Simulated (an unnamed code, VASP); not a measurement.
## One calculation of CaO, two programs

```
Ca O
1.0
     2.93021    0.00000    0.00000
     0.00000    2.90321    0.00000
     0.00000    0.00000    2.90321
Ca O
1 1
Direct
  0.00000 0.00000 0.00000
  0.50000 0.50000 0.50000
```

Change from the starting cell: uniaxial_x strain +0.9%.

Alike in both runs: task single point; functional r2SCAN; k mesh 8 × 8 × 8; no spin polarisation.

|  | VASP | unnamed code |
| --- | --- | --- |
| version | VASP 6.6.1 | unnamed code |
| potentials or method | VASP PAW PBE potentials, release 64 (Ca_sv, O) | plane waves, PAW |
| plane-wave cutoff (eV) | 520 | 500 |
| occupations | gaussian, width 0.01 eV | fixed |
| valence electrons in the cell | 16 | 16 |

|  | VASP | unnamed code | unnamed code less VASP |
| --- | --- | --- | --- |
| gap on the k mesh at the Fermi level (eV) | 3.25 | 3.25 | -0.002 |
| pressure (GPa) | -0.1 | -1.1 | -1.04 |
| traceless stress, the component that is largest in VASP (GPa) | -2.47 | -2.47 | -0.002 |

VASP's potentials were made for PBE, not for r2SCAN.
